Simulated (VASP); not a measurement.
# WC (Imm2) in VASP: single point with r2SCAN

Aim: the single point of WC with r2SCAN.

Everything below comes from runs of VASP 6.6.1. Logs are shortened: lines on timing, memory, paths and dates and some standing lists are left out, and cuts for length are marked.

## Step 1: The cell of the first run

It takes space group Imm2 (No. 44, orthorhombic). Conventional cell: a = 3.101 Å, b = 4.385 Å, c = 3.101 Å, α = 90.00°, β = 90.00°, γ = 90.00°. W (site symmetry mm2) has 4 C at 1.82 to 2.27 Å within 2.4 Å. Within 2.4 Å of C (site symmetry mm2) lie 4 W at 1.82 to 2.27 Å.

## Step 2: Single point, r2SCAN (atom 2 (C) moved by (-0.600, +0.000) A along [1 1 0] and z)

POSCAR reads:

```
WC
1.0
    0.0000000000      2.1926840000      2.1926840000
    2.1926840000      0.0000000000      2.1926840000
    2.1926840000      2.1926840000      0.0000000000
W C
1 1
Direct
    0.0000000000      0.0000000000      0.0000000000
    0.5000000000      0.5000000000      0.3065092514
```

INCAR.step1 reads:

```
SYSTEM = WC
  PREC = Accurate
  ENCUT = 520
  ISMEAR = 0
  SIGMA = 0.15
  LREAL = .False.
  LASPH = .True.
  NELM = 100
  NBANDS = 16
  GGA = PE
  ALGO = Normal
  EDIFF = 1E-4
  LWAVE = .True.
  LCHARG = .False.
```

INCAR.step2 reads:

```
SYSTEM = WC
  PREC = Accurate
  ENCUT = 520
  EDIFF = 1E-6
  ISMEAR = 0
  SIGMA = 0.15
  LREAL = .False.
  LASPH = .True.
  NELM = 100
  ALGO = Normal
  ISIF = 2
  LWAVE = .False.
  LCHARG = .False.
  METAGGA = R2SCAN
  LMIXTAU = .True.
  NBANDS = 16
  ISTART = 1
```

KPOINTS reads:

```
regular mesh
0
Gamma
  18 18 18
  0 0 0
```

Potentials or basis: VASP PAW PBE potentials, release 64 (W_sv, C).

Run with:

```console
cat potpaw_PBE.64/W_sv/POTCAR potpaw_PBE.64/C/POTCAR > POTCAR
cp INCAR.step1 INCAR
mpirun -np 1 vasp_std > vasp.out
cp INCAR.step2 INCAR
mpirun -np 1 vasp_std > vasp.out
```

OUTCAR:

```text
SYSTEM = WC
   PREC = Accurate
   ENCUT = 520
   EDIFF = 1E-6
   ISMEAR = 0
   LREAL = .False.
   LASPH = .True.
   NELM = 100
   ISIF = 2
   METAGGA = R2SCAN
   ISTART = 1

 ion  position               nearest neighbor table
   1  0.000  0.000  0.000-   2 1.82   2 1.82   2 2.27   2 2.27   2 2.65   2 2.65
   2  0.500  0.500  0.307-   1 1.82   1 1.82   1 2.27   1 2.27   1 2.65   1 2.65

  LATTYP: Found a face centered cubic cell.
 ALAT       =     4.3853680000

  Lattice vectors:

 A1 = (   0.0000000000,   2.1926840000,   2.1926840000)
 A2 = (   2.1926840000,   0.0000000000,   2.1926840000)
 A3 = (   2.1926840000,   2.1926840000,   0.0000000000)

Analysis of symmetry for initial positions (statically):
=====================================================================
 Subroutine PRICEL returns:
 Original cell was already a primitive cell.

 Routine SETGRP: Setting up the symmetry group for a
 face centered cubic supercell.

 Subroutine GETGRP returns: Found  4 space group operations
 (whereof  4 operations were pure point group operations)
 out of a pool of 48 trial point group operations.

The static configuration has the point symmetry C_2v.

Analysis of symmetry for dynamics (positions and initial velocities):
=====================================================================
 Subroutine PRICEL returns:
 Original cell was already a primitive cell.

 Routine SETGRP: Setting up the symmetry group for a
 face centered cubic supercell.

 Subroutine GETGRP returns: Found  4 space group operations
 (whereof  4 operations were pure point group operations)
 out of a pool of 48 trial point group operations.

The dynamic configuration has the point symmetry C_2v.

 Subroutine INISYM returns: Found  4 space group operations
 (whereof  4 operations are pure point group operations),
 and found     1 'primitive' translations

----------------------------------------------------------------------------------------

                                     Primitive cell

  volume of cell :      21.0842

  direct lattice vectors                    reciprocal lattice vectors
     0.000000000  2.192684000  2.192684000    -0.228031034  0.228031034  0.228031034
     2.192684000  0.000000000  2.192684000     0.228031034 -0.228031034  0.228031034
     2.192684000  2.192684000  0.000000000     0.228031034  0.228031034 -0.228031034

  length of vectors
     3.100923451  3.100923451  3.100923451     0.394961337  0.394961337  0.394961337

  position of ions in fractional coordinates (direct lattice)
     0.000000000  0.000000000  0.000000000
     0.500000000  0.500000000  0.306509251

  ion indices of the primitive-cell ions
   primitive index   ion index
                 1           1
                 2           2

----------------------------------------------------------------------------------------

 KPOINTS: regular mesh

Automatic generation of k-mesh.
 Grid dimensions read from file:
 generate k-points for:   18   18   18

 Generating k-lattice:

  Cartesian coordinates                     Fractional coordinates (reciprocal lattice)
    -0.012668391  0.012668391  0.012668391     0.055555556  0.000000000  0.000000000
     0.012668391 -0.012668391  0.012668391     0.000000000  0.055555556  0.000000000
     0.012668391  0.012668391 -0.012668391     0.000000000  0.000000000  0.055555556

  Length of vectors
     0.021942296  0.021942296  0.021942296

  Shift w.r.t. Gamma in fractional coordinates (k-lattice)
     0.000000000  0.000000000  0.000000000

 Subroutine IBZKPT returns following result:
 ===========================================

 Found    865 irreducible k-points:

 Following reciprocal coordinates:
            Coordinates               Weight
  0.000000  0.000000  0.000000      1.000000
  0.055556  0.000000  0.000000      4.000000
  0.000000  0.000000  0.055556      4.000000
  0.111111  0.000000  0.000000      4.000000
  0.000000  0.000000  0.111111      4.000000
  0.166667  0.000000  0.000000      4.000000
[... 16 lines left out ...]
  0.000000  0.111111  0.055556      8.000000
  0.055556  0.000000  0.111111      8.000000
 [... further k-points ...]
   k-points           NKPTS =    865   k-points in BZ     NKDIM =    865   number of bands    NBANDS=     16
   number of dos      NEDOS =    301   number of ions     NIONS =      2
   total plane-waves  NPLWV =  13824
   dimension x,y,z NGX =    24 NGY =   24 NGZ =   24
   dimension x,y,z NGXF=    48 NGYF=   48 NGZF=   48
   ions per type =               1   1
   NGX,Y,Z   is equivalent  to a cutoff of  12.87, 12.87, 12.87 a.u.
   NGXF,Y,Z  is equivalent  to a cutoff of  25.73, 25.73, 25.73 a.u.
 SYSTEM =  WC
   PREC   = accura    normal or accurate (medium, high low for compatibility)
   ISTART =      1    job   : 0-new  1-cont  2-samecut
   ICHARG =      0    charge: 1-file 2-atom 10-const
   ISPIN  =      1    spin polarized calculation?
   LNONCOLLINEAR =      F non collinear calculations
   LSORBIT =      F    spin-orbit coupling
   LASPH  =      T    aspherical Exc in radial PAW
   ENCUT  =  520.0 eV  38.22 Ry    6.18 a.u.   5.77  5.77  5.77*2*pi/ulx,y,z
   NELM   =    100;   NELMIN=  2; NELMDL=  0     # of ELM steps
   EDIFF  = 0.1E-05   stopping-criterion for ELM
   LREAL  =      F    real-space projection
   EDIFFG = 0.1E-04   stopping-criterion for IOM
   NSW    =      0    number of steps for IOM
   IBRION =     -1    ionic relax: 0-MD 1-quasi-New 2-CG
   NFREE  =      0    steps in history (QN), initial steepest desc. (CG)
   ISIF   =      2    stress and relaxation
   ISYM   =      2    0-nonsym 1-usesym 2-fastsym
   POTIM  = 0.5000    time-step for ionic-motion
   TEBEG  =    0.0;   TEEND  =   0.0 temperature during run
   PSTRESS=    0.0 pullay stress
   NELECT =      18.0000    total number of electrons
   NUPDOWN=      -1.0000    fix difference up-down
   EMIN   =  10.00;   EMAX   =-10.00  energy-range for DOS
   EFERMI =   0.00;   METHOD = LEGACY
   ISMEAR =     0;   SIGMA  =   0.15  broadening in eV -4-tet -1-fermi 0-gaus
   EFERMI_NEDOS =   21; number of points for ismear=-14 and -15
   IALGO  =     38    algorithm
   IMIX   =      4    mixing-type and parameters
     AMIX     =   0.40;   BMIX     =  1.00
     AMIX_MAG =   1.60;   BMIX_MAG =  1.00
  volume/ion in A,a.u.               =      10.54        71.14
  Fermi-wavevector in a.u.,A,eV,Ry     =   1.553029  2.934800 32.815887  2.411900
  Thomas-Fermi vector in A             =   2.657319
   LORBIT       =      0    0 simple, 1 ext, 2 COOP (PROOUT), +10 PAW based schemes
   METAGGA = R2SCAN    functional components
   LHFCALC =     F    Hartree Fock is set to
   AEXX    =    0.0000 exact exchange contribution
   IVDW    =     0    specifies the selected vdW correction
   LEPSILON=     F    determine dielectric tensor
   LRPA    =     F    only Hartree local field effects (RPA)
 non-spin polarized calculation
 Gauss-broadening in eV      SIGMA  =   0.15
  energy-cutoff  :      520.00
  volume of cell :       21.08
 maximum number of plane-waves:       588
   NGX = 11   NGY = 11   NGZ = 11

 number of electron      18.0000001 magnetization

 Free energy of the ion-electron system (eV)
  ---------------------------------------------------
  ext. energy  EPLUGINS =         0.00000000
  ---------------------------------------------------
  free energy    TOTEN  =       -58.98478688 eV

  energy without entropy =      -58.97601546  energy(sigma->0) =      -58.98040117

 E-fermi :  11.9724     XC(G=0): -14.6695

 val. band max:       11.9700873386   @ k =   0.1111   0.0556   0.2222
 cond. band min:      11.9863741857   @ k =   0.3333   0.0556  -0.3333
 fundamental gap:      0.0162868470
 Fermi energy:        11.9723970882

 k-point     1 :       0.0000    0.0000    0.0000
  band No.  band energies     occupation
      1     -64.6463      2.00000
      2     -28.2999      2.00000
      3     -28.1889      2.00000
      4     -28.0129      2.00000
      5      -4.2361      2.00000
      6       5.9213      2.00000
[... 8 lines left out ...]
     15      22.1365      0.00000
     16      34.1637      0.00000

 k-point     2 :       0.0556    0.0000    0.0000
  band No.  band energies     occupation
      1     -64.6449      2.00000
      2     -28.3175      2.00000
      3     -28.1916      2.00000
      4     -28.0208      2.00000
      5      -4.1396      2.00000
      6       5.8952      2.00000
[... 8 lines left out ...]
     15      22.3464      0.00000
     16      33.4214      0.00000

 k-point     3 :       0.0000    0.0000    0.0556
  band No.  band energies     occupation
      1     -64.6450      2.00000
      2     -28.3023      2.00000
      3     -28.2032      2.00000
      4     -28.0209      2.00000
      5      -4.1564      2.00000
      6       5.8266      2.00000
[... 8 lines left out ...]
     15      22.3802      0.00000
     16      33.5579      0.00000

 k-point     4 :       0.1111    0.0000    0.0000
  band No.  band energies     occupation
      1     -64.6410      2.00000
      2     -28.3701      2.00000
      3     -28.1996      2.00000
      4     -28.0409      2.00000
      5      -3.8563      2.00000
      6       5.7375      2.00000
[... 8 lines left out ...]
     15      22.9560      0.00000
     16      31.9457      0.00000
[... 324 lines left out ...]
 k-point    22 :       0.1111    0.0556    0.0000
  band No.  band energies     occupation
      1     -64.6415      2.00000
      2     -28.3334      2.00000
      3     -28.2065      2.00000
      4     -28.0556      2.00000
      5      -3.9324      2.00000
      6       5.5213      2.00000
[... 8 lines left out ...]
     15      23.0936      0.00000
     16      32.2975      0.00000

 k-point    23 :       0.0000    0.1111    0.0556
  band No.  band energies     occupation
      1     -64.6414      2.00000
      2     -28.3639      2.00000
      3     -28.2053      2.00000
      4     -28.0331      2.00000
      5      -3.8840      2.00000
      6       5.8930      2.00000
[... 8 lines left out ...]
     15      22.8190      0.00000
     16      32.1728      0.00000

 k-point    24 :       0.0556    0.0000    0.1111
  band No.  band energies     occupation
      1     -64.6416      2.00000
      2     -28.3218      2.00000
      3     -28.2370      2.00000
      4     -28.0334      2.00000
      5      -3.9329      2.00000
      6       5.7257      2.00000
[... 8 lines left out ...]
     15      22.8908      0.00000
     16      32.4729      0.00000

 [... further k-points ...]

------------------------ aborting loop because EDIFF is reached ----------------------------------------

  FORCE on cell =-STRESS in cart. coord.  units (eV):
  Direction    XX          YY          ZZ          XY          YZ          ZX
  --------------------------------------------------------------------------------------
  -------------------------------------------------------------------------------------
  Total       10.1287607     10.1287607     -0.1611977     -5.3111829      0.0000000      0.0000000
  in kB      769.6774362    769.6774362    -12.2493026   -403.5930689      0.0000000      0.0000000
  external PRESSURE =     509.0351899 kB  Pullay stress =       0.0000000 kB

 VOLUME and BASIS-vectors are now :
 -----------------------------------------------------------------------------
  energy-cutoff  :      520.00
  volume of cell :       21.08
      direct lattice vectors                 reciprocal lattice vectors
     0.000000000  2.192684000  2.192684000    -0.228031034  0.228031034  0.228031034
     2.192684000  0.000000000  2.192684000     0.228031034 -0.228031034  0.228031034
     2.192684000  2.192684000  0.000000000     0.228031034  0.228031034 -0.228031034

 POSITION                                       TOTAL-FORCE (eV/Angst)
 -----------------------------------------------------------------------------------
      0.00000      0.00000      0.00000        -4.783151     -4.783151      0.000000
      1.76842      1.76842      2.19268         4.783151      4.783151     -0.000000
 -----------------------------------------------------------------------------------
    total drift:                               -0.000699     -0.000699      0.000002

  FREE ENERGIE OF THE ION-ELECTRON SYSTEM (eV)
  ---------------------------------------------------
  free  energy   TOTEN  =       -58.9847868795 eV

  energy  without entropy=      -58.9760154573  energy(sigma->0) =      -58.98040117
```

It took 3.9 min on 1 thread of Intel Xeon 6975P-C (Granite Rapids), shared host; peak memory 0.39 GiB.

What came out:

* Free energy: -58.9848 eV
* Pressure: 50.9 GPa
* Largest force: 6.764 eV/Å
* Band gap on the k mesh: zero (bands 9 and 10 overlap by 4.35 eV)

Forces in eV/Å, atoms in the order of the input:
```
W   -4.783 -4.783  0.000
C    4.783  4.783  0.000
```

Caveat: the cell differs from its parent crystal (atom 2 (C) moved by (-0.600, +0.000) A along [1 1 0] and z); the stress differs along the axes, from -1 to 77 GPa; the PAW data sets were made with another functional, which shifts forces and pressure a little; spin-orbit coupling is left out, which moves the levels of the heavy elements.
